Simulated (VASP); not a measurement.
Write the native input for VASP 6.6.1 that does the following.

```yaml
Task: single point
Functional: PBEsol
Potentials_or_basis: VASP PAW PBE potentials, release 64 (Y_sv, N)
Cutoff: 600 eV
k_mesh: 10 × 10 × 10
Occupations: gaussian, width 0.01 eV
Spin: no spin polarisation
Dipole_correction: no
Further_INCAR_settings: ALGO = Normal; EDIFF = 1e-06; NBANDS = 15
```

The structure of YN (e600) lies in POSCAR:

```
YN
1.0
    0.0000000000      2.4526188226      2.4169780900
    2.4526188226      0.0000000000      2.4169780900
    2.4526188226      2.4526188226      0.0000000000
Y N
1 1
Direct
    0.0000000000      0.0000000000      0.0000000000
    0.5000000000      0.5000000000      0.5000000000
```

These files were run (other wordings do the same):

INCAR

```
SYSTEM = YN
PREC = Accurate
ENCUT = 600
EDIFF = 1E-6
ISMEAR = 0
SIGMA = 0.01
LREAL = .False.
LASPH = .True.
NELM = 120
ALGO = Normal
ISIF = 2
LWAVE = .False.
LCHARG = .False.
GGA = PS
NBANDS = 15
GGA_COMPAT = .False.
```

KPOINTS

```
regular mesh
0
Gamma
  10 10 10
  0 0 0
```

Potentials or basis: VASP PAW PBE potentials, release 64 (Y_sv, N).

The run is started by

```sh
$ cat potpaw_PBE.64/Y_sv/POTCAR potpaw_PBE.64/N/POTCAR > POTCAR
$ mpirun -np 1 vasp_std > vasp.out
```

Results of the run:

```
Pressure               : -2.7 GPa
Band gap on the k mesh : 0.03 eV, indirect (least direct gap 0.45 eV)
```

Caveat: the PAW data sets were made with another functional, which shifts forces and pressure a little.

Run time: 82 s on 1 thread of AMD EPYC 7R13, with other jobs on the host, peak memory 0.19 GiB.
